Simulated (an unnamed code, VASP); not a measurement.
**Mg3Sb2 in VASP and in the unnamed code**

```
Mg Sb
1.0
     4.31824    0.00000    0.00000
    -2.15912    3.73970    0.00000
     0.00000    0.00000    7.51908
Mg Sb
3 2
Direct
  0.33333 0.66667 0.62298
  0.66667 0.33333 0.37702
  0.00000 0.00000 0.00000
  0.33333 0.66667 0.22314
  0.66667 0.33333 0.77686
```

Alike in both runs: task single point; functional PBE; k mesh 12 × 12 × 6; occupations gaussian, width 0.01 eV; no spin polarisation.

|  | VASP | unnamed code |
| --- | --- | --- |
| version | VASP 6.6.1 | unnamed code |
| potentials or method | VASP PAW PBE potentials, release 64 (Mg, Sb) | scalar-relativistic, plane waves, PAW |
| plane-wave cutoff (eV) | 600 | 420 |
| valence electrons in the cell | 16 | 60 |

```tsv
	VASP	unnamed code	unnamed code less VASP
gap on the k mesh at the Fermi level (eV)	0.01	0.04	+0.027
least direct gap on the mesh (eV)	1.26	1.27	+0.005
pressure (GPa)	5.1	5.0	-0.09
traceless stress, the component that is largest in VASP (GPa)	-5.02	-5.01	+0.006
rms of the force components (eV/Å)	0.011	0.001	-0.0098
```

Atom by atom the forces differ by 0.010 eV/Å (rms over components). With one functional, cell and mesh, what is left measures potentials, basis and numerics. VASP's potentials hold 16 valence electrons a cell and the unnamed code's 60, so a difference there can come from the potentials and not from the codes.

Spin-orbit coupling is off throughout.

Run times:

- unnamed code: 26 s of wall time on 1 thread of an Intel Xeon Platinum 8488C (Sapphire Rapids), started by `dft run input.yaml --threads 1 --pin off --max-ram 2560MiB --backend cpu --events-out ev --progress --plain --runs-dir out`.

Each run was timed once on a shared host, so it is rough. A run may also have computed things that aren't shown. The unnamed code was a development build. These times show the scale of the cost.
